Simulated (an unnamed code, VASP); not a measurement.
MoSeO: VASP beside the unnamed code

INCAR

```
SYSTEM = MoSeO
ALGO = Normal
DIPOL = 0.5 0.5 0.298
EDIFF = 1E-6
ENCUT = 520
GGA = PE
IDIPOL = 3
ISIF = 2
ISMEAR = -1
LASPH = .True.
LCHARG = .False.
LDIPOL = .True.
LREAL = .False.
LWAVE = .False.
NBANDS = 20
NELM = 60
PREC = Accurate
SIGMA = 0.02
```

File KPOINTS:

```
k-points
0
Gamma
  12 12 1
  0 0 0
```

POSCAR

```
MoSeO
1.0
    2.9354095190      0.0000000000      0.0000000000
   -1.4677047595      2.5421392140      0.0000000000
    0.0000000000      0.0000000000     30.1549739584
Mo O Se
1 1 1
Direct
    0.3333333333      0.6666666667      0.3056674364
    0.6666666667      0.3333333333      0.3436741851
    0.6666666667      0.3333333333      0.2460330531
```

Input for the unnamed code:

```yaml
crystal:
  lattice:
    - [2.935409519, 0.0, 0.0]
    - [-1.4677047595, 2.542139214, 0.0]
    - [0.0, 0.0, 30.1549739584]
  atoms:
    - { symbol: Mo, position: [0.3333333333, 0.6666666667, 0.3056674364] }
    - { symbol: O, position: [0.6666666667, 0.3333333333, 0.3436741851] }
    - { symbol: Se, position: [0.6666666667, 0.3333333333, 0.2460330531] }
  periodic: [true, true, false]
kpoints:
  mp_grid: { grid: [12, 12, 1] }
  band_path:
    path:
      - [0.0, 0.0, 0.0]
      - [0.5, 0.0, 0.0]
      - [0.3333333333, 0.3333333333, 0.0]
      - [0.182292, 0.182292, 0.0]
    npoints: 1
hamiltonian:
  xc: pbe
scf:
  occupations: { method: fermi_dirac, width: 0.02 }
  n_extra_bands: 4
output:
  forces: true
  stress: true
  eigenvalues: true
  write_density: true
  write_potential: true
  elf: true
  volumetric_format: npy
```

Change from the starting cell: hydrostatic strain -4.0%.

Alike in both runs: task single point; functional PBE; k mesh 12 × 12 × 1; occupations fermi-dirac, width 0.02 eV; no spin polarisation.

|  | VASP | unnamed code |
| --- | --- | --- |
| version | VASP 6.6.1 | unnamed code |
| potentials or method | VASP PAW PBE potentials, release 64 (Mo_sv, O, Se) | plane waves, PAW |
| plane-wave cutoff (eV) | 520 | 420 |
| valence electrons in the cell | 26 | 36 |

```tsv
	VASP	unnamed code	unnamed code less VASP
gap on the k mesh at the Fermi level (eV)	1.33	1.33	-0.004
rms of the force components (eV/Å)	0.183	0.157	-0.0262
```

Atom by atom the forces differ by 0.026 eV/Å (rms over components). The functional is the same, so the differences come from potentials, cutoffs and numerics. VASP's potentials hold 26 valence electrons a cell and the unnamed code's 36, so a difference there can come from the potentials and not from the codes. The unnamed code's warnings: xc potential rough in thin density.

Time and hardware:

|  | VASP | unnamed code |
| --- | --- | --- |
| wall time | not given | 2 s |
| run on | 1 core | 4 threads |
| processor | Intel Xeon 6975P-C (Granite Rapids) | AMD EPYC 9R45 (Zen 5) |
| launch command | `mpirun -np 1 vasp_std > vasp.out` | `dft run input.yaml --threads 4 --pin off --max-ram 5529MiB --backend cpu --events-out ev --progress --plain --runs-dir out` |

Each time is that of a single run on a shared host, so it is rough. A time includes anything else that the run computed. The unnamed code was a development build.
